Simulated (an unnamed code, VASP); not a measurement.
**KTaO3: VASP beside the unnamed code**

```xyz
5
Lattice="4.2207 1.0552 1.0552 1.0552 4.2207 1.0552 1.0552 1.0552 4.2207" Properties=species:S:1:pos:R:3 pbc="T T T"
K     3.1655    3.1655    3.1655
Ta    0.0000    0.0000    0.0000
O     2.1103    0.5276    0.5276
O     0.5276    2.1103    0.5276
O     0.5276    0.5276    2.1103
```

Alike in both runs: task single point; functional r2SCAN; k mesh 6 × 6 × 6; occupations gaussian, width 0.05 eV; no spin polarisation.

|  | VASP | unnamed code |
| --- | --- | --- |
| version | VASP 6.6.1 | unnamed code |
| potentials or method | VASP PAW PBE potentials, release 64 (K_sv, Ta_pv, O) | scalar-relativistic, plane waves, PAW |
| plane-wave cutoff (eV) | 520 | 500 |
| valence electrons in the cell | 38 | 40 |

|  | VASP | unnamed code | unnamed code less VASP |
| --- | --- | --- | --- |
| gap on the k mesh at the Fermi level (eV) | none | none | - |
| pressure (GPa) | 12.1 | 10.7 | -1.45 |
| traceless stress, the component that is largest in VASP (GPa) | -41.47 | -41.28 | +0.188 |

VASP's potentials were made for PBE, not for r2SCAN. A gap of «none» marks a metal or a gap that the smearing closes. VASP's potentials hold 38 valence electrons a cell and the unnamed code's 40, so a difference there can come from the potentials and not from the codes.

Neither program's run includes spin-orbit coupling.

Run times:

- unnamed code: 7.3 s of wall time on 1 thread of a virtual AMD Turin (Zen 5), started by `dft run input.yaml --threads 1 --pin off --max-ram 2560MiB --backend cpu --events-out ev --progress --plain --runs-dir out`.

Each time is that of a single run on a shared host, so it is rough. A run may also have computed things that aren't shown. The unnamed code was a development build. These times show the scale of the cost.
